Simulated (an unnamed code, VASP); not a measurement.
## One calculation of SnO, two programs

The input INCAR:

```
  PREC = Accurate
  ENCUT = 520
  EDIFF = 1E-7
  ISMEAR = -1
  SIGMA = 0.05
  LREAL = F
  LASPH = T
  NELM = 150
  ALGO = Normal
  ISIF = 2
  LWAVE = F
  LCHARG = T
  LNONCOLLINEAR = T
  MAGMOM = 0 0 0 0 0 0 0 0 0 0 0 0
  LORBIT = 11
  LSORBIT = T
  GGA_COMPAT = F
  LORBMOM = T
  GGA = PS
  LVHAR = T
  NBANDS = 54
```

KPOINTS

```
regular mesh
0
Gamma
  7 7 6
```

File POSCAR:

```
SnO
1.0
    3.8136952200      0.0000000000      0.0000000000
    0.0000000000      3.8136952200      0.0000000000
    0.0000000000      0.0000000000      4.8869133000
Sn O
2 2
Direct
    0.5000000000      0.0000000000      0.7646261400
    0.0000000000      0.5000000000      0.2353738600
    0.0000000000      0.0000000000      0.0000000000
    0.5000000000      0.5000000000      0.0000000000
```

Contents of input.yaml:

```yaml
crystal:
  lattice:
    - [3.81369522, 0.0, 0.0]
    - [0.0, 3.81369522, 0.0]
    - [0.0, 0.0, 4.8869133]
  atoms:
    - { symbol: Sn, position: [0.5, 0.0, 0.76462614] }
    - { symbol: Sn, position: [0.0, 0.5, 0.23537386] }
    - { symbol: O, position: [0.0, 0.0, 0.0] }
    - { symbol: O, position: [0.5, 0.5, 0.0] }
hamiltonian:
  xc: pbesol
  pseudopotentials: { kind: paw_fr }
magnetization:
  noncollinear: true
  spin_orbit: true
kpoints:
  mp_grid: { grid: [7, 7, 6] }
  band_path:
    path:
      - [[0.0, 0.0, 0.0], [0.0, 0.5, 0.0], [0.5, 0.5, 0.0], [0.0, 0.0, 0.0], [0.0, 0.0, 0.5], [0.0, 0.5, 0.5], [0.5, 0.5, 0.5], [0.0, 0.0, 0.5]]
      - [[0.0, 0.5, 0.0], [0.0, 0.5, 0.5]]
      - [[0.5, 0.5, 0.0], [0.5, 0.5, 0.5]]
    npoints: 14
scf:
  occupations: { method: fermi_dirac, width: 0.05 }
  n_extra_bands: 10
output:
  forces: true
  stress: true
  eigenvalues: true
  fatbands: false
```

Alike in both runs: functional PBEsol; k mesh 7 × 7 × 6; occupations fermi-dirac, width 0.05 eV; non-collinear spin, spin-orbit coupling.

|  | VASP | unnamed code |
| --- | --- | --- |
| version | VASP 6.6.1 | unnamed code |
| potentials or method | VASP PAW PBE potentials, release 64 (Sn_d, O) | unnamed-code PAW |
| plane-wave cutoff (eV) | 520 | 420 |
| valence electrons in the cell | 40 | 40 |
| task | single point | band structure |

The unnamed code gave:

```
pressure (GPa)                                                : -0.6
traceless stress, the component that is largest in VASP (GPa) : -0.07
rms of the force components (eV/Å)                            : 0.031
```

Question: Which values does VASP return?

Answer: Pressure (GPa): -0.3; traceless stress, the component that is largest in VASP (GPa): -0.06; rms of the force components (eV/Å): 0.066.

VASP's potentials were made for PBE, not for PBEsol. Atom by atom the forces differ by 0.035 eV/Å (rms over components).

Noted on the unnamed code's run: the k mesh misses the band edges, so the gap on the mesh is wider than the one along the path.

Run times:

|  | VASP | unnamed code |
| --- | --- | --- |
| wall time | not given | 23 s |
| run on | 1 core | 2 threads |
| processor | Intel Xeon 8259CL | Intel Xeon Platinum 8581C (Emerald Rapids) |
| launch command | `mpirun -np 1 vasp_ncl > vasp.out` | `dft run input.yaml --threads 2 --pin off --max-ram 5120MiB --backend cpu --events-out ev --progress --plain --runs-dir out` |

Each run was timed once on a host shared with other jobs, which can slow it. A time includes anything else that the run computed. The unnamed code was a development build.
